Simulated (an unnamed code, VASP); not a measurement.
## Pd in VASP and in the unnamed code

```
Pd
1.0
     2.73619    0.00000    0.00000
    -1.36809    2.36961    0.00000
     0.00000    0.00000    8.98621
Pd
4
Direct
  0.00000 0.00000 0.00000
  0.00000 0.00000 0.50000
  0.33333 0.66667 0.25000
  0.66667 0.33333 0.75000
```

Alike in both runs: task relaxation of cell and atoms; functional PBEsol; k mesh 18 × 18 × 6; occupations gaussian, width 0.1 eV; no spin polarisation.

```csv
,VASP,unnamed code
version,VASP 6.6.1,unnamed code
potentials or method,"VASP PAW PBE potentials, release 64 (Pd)","scalar-relativistic, plane waves, PAW"
plane-wave cutoff (eV),600,420
valence electrons in the cell,40,72
```

The unnamed code gave:

* gap on the k mesh at the Fermi level, each at its own relaxed structure (eV): none
* relaxed volume (Å³/atom): 14.58
* relaxed length of the cell vector where the two differ most in proportion (Å): 9.021

Q: Estimate VASP's values.

A: gap on the k mesh at the Fermi level, each at its own relaxed structure (eV): none; relaxed volume (Å³/atom): 14.55; relaxed length of the cell vector where the two differ most in proportion (Å): 9.013.

VASP's potentials were made for PBE, not for PBEsol. A gap of «none» marks a metal or a gap that the smearing closes. VASP's potentials hold 40 valence electrons a cell and the unnamed code's 72, so a difference there can come from the potentials and not from the codes.

Noted on VASP's run: too few bands were computed for a metal, which touches its energy and stress.

Cost of the runs:

|  | VASP | unnamed code |
| --- | --- | --- |
| wall time | not given | 65 s |
| run on | 1 core | 1 thread |
| processor | Intel Xeon Platinum 8488C (Sapphire Rapids) | Arm Neoverse V2 |
| launch command | `mpirun -np 1 vasp_std > vasp.out` | `dft run input.yaml --threads 1 --pin off --max-ram 2560MiB --backend cpu --events-out ev --progress --plain --runs-dir out` |

Each time is that of a single run on a shared host, so it is rough. The unnamed code's time covers its whole relaxation, of 5 steps. The unnamed code was a development build.
